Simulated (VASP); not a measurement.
Write the native input for VASP 6.6.1 that does the following.

- Task: single point
- Functional: PBE
- Potentials or basis: VASP PAW PBE potentials, release 64 (Na_pv, Cl)
- Cutoff: 500 eV
- k mesh: 8 × 8 × 8
- Occupations: gaussian, width 0.02 eV
- Spin: no spin polarisation
- Dipole correction: no
- Further INCAR settings: ALGO = Normal; EDIFF = 1e-06; NBANDS = 14

The structure of NaCl lies in POSCAR:

```
NaCl
1.0
    0.0000000000      2.6019231010      2.6019231010
    2.6019231010      0.0000000000      2.6019231010
    2.6019231010      2.6019231010      0.0000000000
Na Cl
1 1
Direct
    0.0000000000      0.0000000000      0.0000000000
    0.5000000000      0.5000000000      0.5000000000
```

One way to write it, as run:

INCAR

```
PREC = Accurate
ENCUT = 500
EDIFF = 1E-6
ISMEAR = 0
SIGMA = 0.02
LREAL = False
LASPH = True
NELM = 120
ALGO = Normal
ISIF = 2
LWAVE = False
LCHARG = False
GGA = PE
NBANDS = 14
GGA_COMPAT = False
```

KPOINTS

```
Automatic mesh
0
Gamma
  8 8 8
```

Potentials or basis: VASP PAW PBE potentials, release 64 (Na_pv, Cl).

Run with:

```sh
$ cat potpaw_PBE.64/Na_pv/POTCAR potpaw_PBE.64/Cl/POTCAR > POTCAR
$ mpirun -np 1 vasp_std > vasp.out
```

Results of the run:

The pressure is 12.0 GPa and the band gap on the k mesh is 6.22 eV.

Caveat: the cell stands under pressure.

It took 18 s on 1 thread of Intel Xeon 8481C, on a shared host, peak memory 0.15 GiB.
